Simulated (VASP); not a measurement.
# AlSi62 (a cell with a defect) in VASP: further runs

AlSi62 (a cell with a defect) is run at these levels: LDA; tasks: single point, relaxation of the atoms.

All numbers are computed with VASP 6.6.1; they aren't measurements. Logs are shortened: lines on timing, memory, paths and dates and some standing lists are left out, and cuts for length are marked.

### 1 The cell of the first run

The cell holds a defect, 63 atoms: a = 10.860 Å, b = 10.860 Å, c = 10.860 Å, α = 90.00°, β = 90.00°, γ = 90.00°.

### 2 Single point, LDA, collinear spin

Contents of INCAR:

```
PREC     = Accurate       # precision mode
ENCUT    = 520            # plane-wave cutoff, eV
EDIFF    = 1E-7           # SCF threshold, eV
ISMEAR   = 0              # smearing method
SIGMA    = 0.02           # smearing width, eV
LREAL    = Auto         
LASPH    = T              # aspherical terms in the spheres
NELM     = 150            # most SCF steps
ALGO     = Normal         # electronic algorithm
ISIF     = 2              # what is computed and relaxed
LWAVE    = F              # write WAVECAR
LCHARG   = F              # write CHGCAR
ISPIN    = 2              # spin polarisation
MAGMOM   = 0 0 0 0 0 0 0 0 0 0 0 0 0 0 0 0 0 0 0 0 0 0 0 0 0 0 0 0 0 0 0 0 0 0 0 0 0 0 0 0 0 0 0 0 0 0 0 0 0 0 0 0 0 0 0 0 0 0 0 0 0 0 1 # initial moments
LORBIT   = 11             # projections on sites
GGA      = CA             # functional
NBANDS   = 166            # bands
NELECT   = 249.0        
LUSENCCL = F
```

Contents of KPOINTS:

```
regular mesh
0
Gamma
  1 1 1
```

Contents of POSCAR:

```
AlSi62
1.0
   10.8600000000      0.0000000000      0.0000000000
    0.0000000000     10.8600000000      0.0000000000
    0.0000000000      0.0000000000     10.8600000000
Si Al
62 1
Direct
    0.4991504058      0.0007572019      0.0007605106
    0.6245172366      0.1230189645      0.1256152878
    0.7477307198      0.2484370498      0.0016179165
    0.8775944664      0.3682325968      0.1229147946
    0.7506287015     -0.0016488468      0.2498526211
    0.8748695271      0.1229948852      0.3759816503
   -0.0008389250     -0.0001354715      0.0013388866
    0.1237641369      0.1253876067      0.1254717340
    0.2466638023      0.2532781030      0.0022838186
    0.3745588734      0.3761418777      0.1254317886
    0.5000786199      0.5007678009      0.0012605332
    0.6276063688      0.6239168701      0.1244135441
    0.7535301841      0.7463886854     -0.0015283606
    0.8760209388      0.8722880904      0.1244170563
    0.2516627356      0.0002898928      0.2507402858
    0.3744459622      0.1254717259      0.3764607304
    0.4996267221      0.2482500038      0.2507315759
    0.6254464311      0.3756293068      0.3749994775
    0.7534946168      0.4979822050      0.2469712839
    0.8760440817      0.6239012972      0.3728244944
    0.4997861146      0.0001602953      0.5006910192
    0.6239918115      0.1255081705      0.6260314652
    0.7497113281      0.2482581841      0.5007910662
    0.8750158314      0.3761546412      0.6258702984
    0.7497217702      0.0003283504      0.7488100463
    0.8750343625      0.1254147396      0.8767097314
    0.1317989411      0.6222170775      0.1227585130
    0.2515798619      0.7522789094      0.0015097670
    0.3769048069      0.8754262319      0.1256903567
   -0.0010934232      0.2484350531      0.2528230838
    0.1255075855      0.3744977423      0.3752575488
    0.2515603539      0.5009824739      0.2527934155
    0.3769113728      0.6251379970      0.3759159842
    0.5016147360      0.7493467025      0.2498863846
    0.6254404464      0.8745313669      0.3750658928
   -0.0002443163      0.0007490779      0.5013463521
    0.1241364020      0.1286079470      0.6291298191
    0.2488625817      0.2511496675      0.5020483633
    0.3714921209      0.3758350247      0.6290390739
    0.4991851336      0.5002850381      0.5012849038
    0.6245269730      0.6251990568      0.6235434764
    0.7506429477      0.7493783381      0.4988959552
    0.8748504843      0.8754424965      0.6236270018
    0.2488712164      0.0015245429      0.7516149936
    0.3713735391      0.1285838049      0.8763816417
    0.4984798858      0.2511688551      0.7517146204
    0.6253005628      0.3745190105      0.8750206935
    0.7476888453      0.5010307768      0.7488961420
    0.8776923333      0.6222125122      0.8687007041
    0.0019700657      0.7463861828      0.2468911183
    0.1243633501      0.8743918637      0.3749283181
   -0.0008176971      0.5007567243      0.5003539005
    0.1238012648      0.6249738787      0.6258668032
    0.2516805397      0.7502056206      0.5008068545
    0.3744849346      0.8759292862      0.6259542779
   -0.0018477238      0.2533063682      0.7538010344
    0.2468694636      0.5018354862      0.7536041624
    0.3745947132      0.6249458154      0.8766328640
    0.4997020930      0.7502610284      0.7487709489
    0.6255247149      0.8744381424      0.8761124490
   -0.0010053515      0.7522781078      0.7489860530
    0.1255392749      0.8748002359      0.8750020964
    0.0168944427      0.4830217289     -0.0164061243
```

Potentials or basis: VASP PAW LDA potentials, release 64 (Si, Al).

Started as:

```bash
cat potpaw_LDA.64/Si/POTCAR potpaw_LDA.64/Al/POTCAR > POTCAR
mpirun -np 1 vasp_gam > vasp.out
```

OUTCAR:

```text
PREC = Accurate
   ENCUT = 520
   EDIFF = 1E-7
   ISMEAR = 0
   LREAL = Auto
   LASPH = T
   NELM = 150
   ISIF = 2
   ISPIN = 2
   LORBIT = 11
   GGA = CA
   NELECT = 249.0

 ion  position               nearest neighbor table
   1  0.499  0.001  0.001-   2 2.34  29 2.34  60 2.37  45 2.38
   2  0.625  0.123  0.126-   1 2.34   3 2.34   5 2.35  17 2.35
   3  0.748  0.248  0.002-   4 2.33   2 2.34  47 2.35  26 2.35
   4  0.878  0.368  0.123-   3 2.33  30 2.33  19 2.37  63 2.48
   5  0.751  0.998  0.250-  35 2.35   6 2.35   2 2.35  14 2.36
   6  0.875  0.123  0.376-  36 2.34  30 2.34   5 2.35  23 2.35
   7  0.999  1.000  0.001-  14 2.34   8 2.35  26 2.35  62 2.37
   8  0.124  0.125  0.125-   9 2.35   7 2.35  30 2.35  15 2.37
   9  0.247  0.253  0.002-  10 2.34   8 2.35  45 2.35
  10  0.375  0.376  0.125-   9 2.34  11 2.35  32 2.35  17 2.37
  11  0.500  0.501  0.001-  12 2.34  58 2.35  10 2.35  47 2.37
  12  0.628  0.624  0.124-  11 2.34  13 2.35  19 2.35  34 2.36
  13  0.754  0.746  0.998-  14 2.35  12 2.35  49 2.37  60 2.37
  14  0.876  0.872  0.124-   7 2.34  50 2.35  13 2.35   5 2.36
  15  0.252  0.000  0.251-  16 2.34  29 2.35  51 2.37   8 2.37
[... 38 lines left out ...]
  54  0.252  0.750  0.501-  55 2.34  33 2.35  51 2.37  53 2.37
  55  0.374  0.876  0.626-  54 2.34  59 2.34  21 2.35  44 2.36
  56  0.998  0.253  0.754-  24 2.34  26 2.34  37 2.35
  57  0.247  0.502  0.754-  58 2.34  53 2.34  39 2.35
  58  0.375  0.625  0.877-  57 2.34  11 2.35  28 2.35  59 2.37
  59  0.500  0.750  0.749-  55 2.34  41 2.35  60 2.37  58 2.37
  60  0.626  0.874  0.876-   1 2.37  59 2.37  25 2.37  13 2.37
  61  0.999  0.752  0.749-  49 2.33  43 2.34  62 2.35  53 2.35
  62  0.126  0.875  0.875-  44 2.34  28 2.35  61 2.35   7 2.37
  63  0.017  0.483  0.984-  27 2.48  49 2.48   4 2.48

  LATTYP: Found a simple cubic cell.
 ALAT       =    10.8600000000

  Lattice vectors:

 A1 = (  10.8600000000,   0.0000000000,   0.0000000000)
 A2 = (   0.0000000000,  10.8600000000,   0.0000000000)
 A3 = (   0.0000000000,   0.0000000000,  10.8600000000)

Analysis of symmetry for initial positions (statically):
=====================================================================
 Subroutine PRICEL returns:
 Original cell was already a primitive cell.

 Routine SETGRP: Setting up the symmetry group for a
 simple cubic supercell.

 Subroutine GETGRP returns: Found  1 space group operations
 (whereof  1 operations were pure point group operations)
 out of a pool of 48 trial point group operations.

The static configuration has the point symmetry C_1 .

Analysis of symmetry for dynamics (positions and initial velocities):
=====================================================================
 Subroutine PRICEL returns:
 Original cell was already a primitive cell.

 Routine SETGRP: Setting up the symmetry group for a
 simple cubic supercell.

 Subroutine GETGRP returns: Found  1 space group operations
 (whereof  1 operations were pure point group operations)
 out of a pool of 48 trial point group operations.

The dynamic configuration has the point symmetry C_1 .

Analysis of structural, dynamic, and magnetic symmetry:
=====================================================================
 Subroutine PRICEL returns:
 Original cell was already a primitive cell.

 Routine SETGRP: Setting up the symmetry group for a
 simple cubic supercell.

 Subroutine GETGRP returns: Found  1 space group operations
 (whereof  1 operations were pure point group operations)
 out of a pool of 48 trial point group operations.

The overall configuration has the point symmetry C_1 .

 Subroutine INISYM returns: Found  1 space group operations
 (whereof  1 operations are pure point group operations),
 and found     1 'primitive' translations

----------------------------------------------------------------------------------------

                                     Primitive cell

[... 194 lines left out ...]
   ISIF   =      2    stress and relaxation
   ISYM   =      2    0-nonsym 1-usesym 2-fastsym
   POTIM  = 0.5000    time-step for ionic-motion
   TEBEG  =    0.0;   TEEND  =   0.0 temperature during run
   PSTRESS=    0.0 pullay stress
   NELECT =     249.0000    total number of electrons
   NUPDOWN=      -1.0000    fix difference up-down
   EMIN   =  10.00;   EMAX   =-10.00  energy-range for DOS
   EFERMI =   0.00;   METHOD = LEGACY
   ISMEAR =     0;   SIGMA  =   0.02  broadening in eV -4-tet -1-fermi 0-gaus
   EFERMI_NEDOS =   21; number of points for ismear=-14 and -15
   IALGO  =     38    algorithm
   IMIX   =      4    mixing-type and parameters
     AMIX     =   0.40;   BMIX     =  1.00
     AMIX_MAG =   1.60;   BMIX_MAG =  1.00
  volume/ion in A,a.u.               =      20.33       137.20
  Fermi-wavevector in a.u.,A,eV,Ry     =   0.948371  1.792161 12.237175  0.899407
  Thomas-Fermi vector in A             =   2.076553
   LORBIT       =     11    0 simple, 1 ext, 2 COOP (PROOUT), +10 PAW based schemes
   GGA     = CA    functional components
   LHFCALC =     F    Hartree Fock is set to
   AEXX    =    0.0000 exact exchange contribution
   IVDW    =     0    specifies the selected vdW correction
   LEPSILON=     F    determine dielectric tensor
   LRPA    =     F    only Hartree local field effects (RPA)
 spin polarized calculation
 Gauss-broadening in eV      SIGMA  =   0.02
  energy-cutoff  :      520.00
  volume of cell :     1280.82
 maximum number of plane-waves:     17229
 NGX is ok and might be reduce to    84

 number of electron     248.9999991 magnetization       0.8738757

 Free energy of the ion-electron system (eV)
  ---------------------------------------------------
  ext. energy  EPLUGINS =         0.00000000
  ---------------------------------------------------
  free energy    TOTEN  =      -375.75653246 eV

  energy without entropy =     -375.75303102  energy(sigma->0) =     -375.75478174

 E-fermi :   5.4827     XC(G=0):  -9.5089

 val. band max:        5.4610615501   @ k =   0.0000   0.0000   0.0000
 cond. band min:       5.5043317246   @ k =   0.0000   0.0000   0.0000
 fundamental gap:      0.0432701746
 Fermi energy:         5.4826966373

 spin component 1

 k-point     1 :       0.0000    0.0000    0.0000
  band No.  band energies     occupation
      1      -6.2644      1.00000
      2      -5.2422      1.00000
      3      -5.2415      1.00000
      4      -5.2179      1.00000
      5      -5.2177      1.00000
      6      -5.1570      1.00000
[... 128 lines left out ...]
    135       6.7479      0.00000
    136       6.7846      0.00000
 Fermi energy:         5.4826966373

 spin component 2

 k-point     1 :       0.0000    0.0000    0.0000
  band No.  band energies     occupation
      1      -6.2512      1.00000
      2      -5.2279      1.00000
      3      -5.2272      1.00000
      4      -5.2037      1.00000
      5      -5.2035      1.00000
      6      -5.1459      1.00000
[... 128 lines left out ...]
    135       6.7572      0.00000
    136       6.7942      0.00000
 [bands above 136 left out]

------------------------ aborting loop because EDIFF is reached ----------------------------------------

  FORCE on cell =-STRESS in cart. coord.  units (eV):
  Direction    XX          YY          ZZ          XY          YZ          ZX
  --------------------------------------------------------------------------------------
  -------------------------------------------------------------------------------------
  Total      -29.2521944    -29.2694709    -29.2316714      4.0416989     -4.0256261      3.9992148
  in kB      -36.5914448    -36.6130558    -36.5657727      5.0557438     -5.0356384      5.0026006
  external PRESSURE =     -36.5900911 kB  Pullay stress =       0.0000000 kB

 VOLUME and BASIS-vectors are now :
 -----------------------------------------------------------------------------
  energy-cutoff  :      520.00
  volume of cell :     1280.82
      direct lattice vectors                 reciprocal lattice vectors
    10.860000000  0.000000000  0.000000000     0.092081031  0.000000000  0.000000000
     0.000000000 10.860000000  0.000000000     0.000000000  0.092081031  0.000000000
     0.000000000  0.000000000 10.860000000     0.000000000  0.000000000  0.092081031

 POSITION                                       TOTAL-FORCE (eV/Angst)
 -----------------------------------------------------------------------------------
      5.42077      0.00822      0.00826         0.001079     -0.000975     -0.008753
      6.78226      1.33599      1.36418        -0.001503      0.001885      0.008719
      8.12036      2.69803      0.01757        -0.000653      0.003033     -0.003813
      9.53068      3.99901      1.33485        -0.003704     -0.005946      0.008669
      8.15183     10.84209      2.71340         0.000355      0.000321     -0.000091
      9.50108      1.33572      4.08316        -0.008817      0.001724      0.001857
[... 55 lines left out ...]
      1.36336      9.50033      9.50252        -0.006328     -0.006719      0.002123
      0.18347      5.24562     10.68183         0.024725     -0.031554     -0.024046
 -----------------------------------------------------------------------------------
    total drift:                               -0.025376      0.021243      0.018251

  FREE ENERGIE OF THE ION-ELECTRON SYSTEM (eV)
  ---------------------------------------------------
  free  energy   TOTEN  =      -375.7565324642 eV

  energy  without entropy=     -375.7530310224  energy(sigma->0) =     -375.75478174

 total charge

# of ion       s       p       d       tot
------------------------------------------
    1        0.753   0.943   0.000   1.696
    2        0.747   0.959   0.000   1.706
    3        0.747   0.960   0.000   1.707
    4        0.756   0.950   0.000   1.707
    5        0.747   0.952   0.000   1.698
    6        0.747   0.959   0.000   1.706
[... 55 lines left out ...]
   62        0.746   0.955   0.000   1.700
   63        0.434   0.344   0.000   0.778
--------------------------------------------------
tot         46.980  58.940   0.000 105.920

 magnetization (x)

# of ion       s       p       d       tot
------------------------------------------
    1        0.000   0.003   0.000   0.003
    2        0.000   0.006   0.000   0.006
    3        0.000   0.008   0.000   0.008
    4        0.000   0.004   0.000   0.004
    5        0.000   0.005   0.000   0.005
    6        0.000   0.006   0.000   0.006
[... 55 lines left out ...]
   62        0.000   0.011   0.000   0.012
   63        0.004   0.004   0.000   0.007
--------------------------------------------------
tot          0.011   0.379   0.000   0.390
```

It took 1.9 min on 1 × NVIDIA H100 80GB with 1 thread of Intel Xeon Platinum 8481C at 2.70GHz (Sapphire Rapids), shared host; peak memory 1.9 GiB.

What came out:

| Item | Value |
| --- | --- |
| Free energy | -375.7565 eV |
| Largest force | 0.047 eV/Å |
| Net moment | 0.87 μB per cell |
| Valence electrons inside the program's atomic spheres | Si 1.70, 1.71, 1.69, 1.64 (each value once); Al 0.78 |

Forces in eV/Å, atoms in the order of the input:
```
Si   0.001 -0.001 -0.009
Si  -0.002  0.002  0.009
Si  -0.001  0.003 -0.004
Si  -0.004 -0.006  0.009
Si   0.000  0.000  0.000
Si  -0.009  0.002  0.002
Si   0.003  0.003 -0.005
Si   0.001  0.007  0.001
Si  -0.004 -0.001  0.002
Si  -0.002  0.002  0.001
Si  -0.002 -0.001  0.002
Si   0.002 -0.003 -0.001
Si   0.004 -0.004 -0.003
Si   0.002  0.000 -0.002
Si  -0.004 -0.002  0.001
Si   0.000  0.001  0.004
Si   0.005  0.004  0.001
Si   0.001 -0.011 -0.004
Si  -0.002  0.002  0.000
Si   0.001  0.001  0.000
Si   0.001  0.003  0.000
Si  -0.003  0.001  0.000
Si   0.001  0.003 -0.001
Si   0.000  0.001  0.004
Si   0.001 -0.001  0.003
Si  -0.001  0.002 -0.001
Si   0.006  0.018  0.014
Si  -0.005 -0.006  0.004
Si   0.002  0.001  0.001
Si   0.002  0.002 -0.002
Si  -0.002 -0.003 -0.004
Si  -0.003  0.005 -0.006
Si  -0.001  0.004  0.005
Si   0.000 -0.001 -0.003
Si  -0.003  0.006  0.001
Si   0.010  0.000 -0.003
Si  -0.002 -0.001 -0.004
Si  -0.002 -0.001 -0.003
Si   0.000 -0.001  0.000
Si   0.001 -0.005  0.000
Si   0.000  0.000 -0.001
Si   0.004 -0.003 -0.004
Si  -0.005  0.002 -0.002
Si   0.001 -0.002  0.000
Si   0.005 -0.002 -0.003
Si   0.003 -0.003 -0.002
Si   0.002  0.000  0.001
Si   0.004  0.003  0.002
Si  -0.012  0.019 -0.004
Si   0.004 -0.005 -0.002
Si   0.001  0.004  0.003
Si   0.001  0.003  0.007
Si  -0.003 -0.005  0.006
Si  -0.002  0.001 -0.006
Si  -0.004  0.003  0.005
Si   0.003 -0.001  0.001
Si  -0.006  0.003  0.003
Si  -0.001  0.001  0.000
Si  -0.002  0.000  0.002
Si   0.000  0.002  0.000
Si  -0.004 -0.006  0.004
Si  -0.006 -0.007  0.002
Al   0.025 -0.032 -0.024
```

Caveat: the k points lie up to 0.58 Å⁻¹ apart; the cell carries a net charge on a neutralising background, which shifts energy and pressure; the cell is charged against a uniform background, so pressure and absolute levels hang on convention.

[end of part 1 of 3]
